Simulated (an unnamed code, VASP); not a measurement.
# One calculation of MoS2, two programs

```
S Mo
1.0
     3.12007    0.00000    0.00000
    -1.56004    2.70206    0.00000
     0.00000    0.00000   30.04000
S Mo
2 1
Direct
  0.66667 0.33333 0.23326
  0.66667 0.33333 0.33665
  0.33333 0.66667 0.28495
```

Alike in both runs: functional LDA; k mesh 12 × 12 × 1; occupations gaussian, width 0.03 eV; no spin polarisation.

The unnamed code relaxed the structure, and its values are those at the end. VASP's run is a single point on that final structure, the one shown.

```csv
,VASP,unnamed code
version,VASP 6.6.1,unnamed code
potentials or method,"VASP PAW LDA potentials, release 64 (S, Mo_sv)","scalar-relativistic, plane waves, PAW"
plane-wave cutoff (eV),400,420
valence electrons in the cell,26,26
```

```tsv
	VASP	unnamed code	unnamed code less VASP
gap on the k mesh at the Fermi level (eV)	1.87	1.86	-0.007
least direct gap on the mesh (eV)	1.87	1.86	-0.007
rms of the force components (eV/Å)	0.006	0.001	-0.0050
```

The unnamed code warns that its potentials were made for another functional, while VASP's fit it. LDA's correlation is that of Perdew and Zunger in VASP and of Perdew and Wang (1992) in the unnamed code. The unnamed code's warnings: slab cell height set, structure snapped to symmetry, xc potential rough in thin density.

Run times:

- unnamed code: 7.1 s of wall time on 6 threads of an Intel Xeon 6975P-C (Granite Rapids), started by `dft run input.yaml --threads 6 --pin off --max-ram 17408MiB --backend cpu --events-out ev --progress --plain --runs-dir out`.

Each run was timed once on a host shared with other jobs, which can slow it. The unnamed code's time covers its whole relaxation, of 5 steps. The unnamed code was a development build. These times show the scale of the cost.
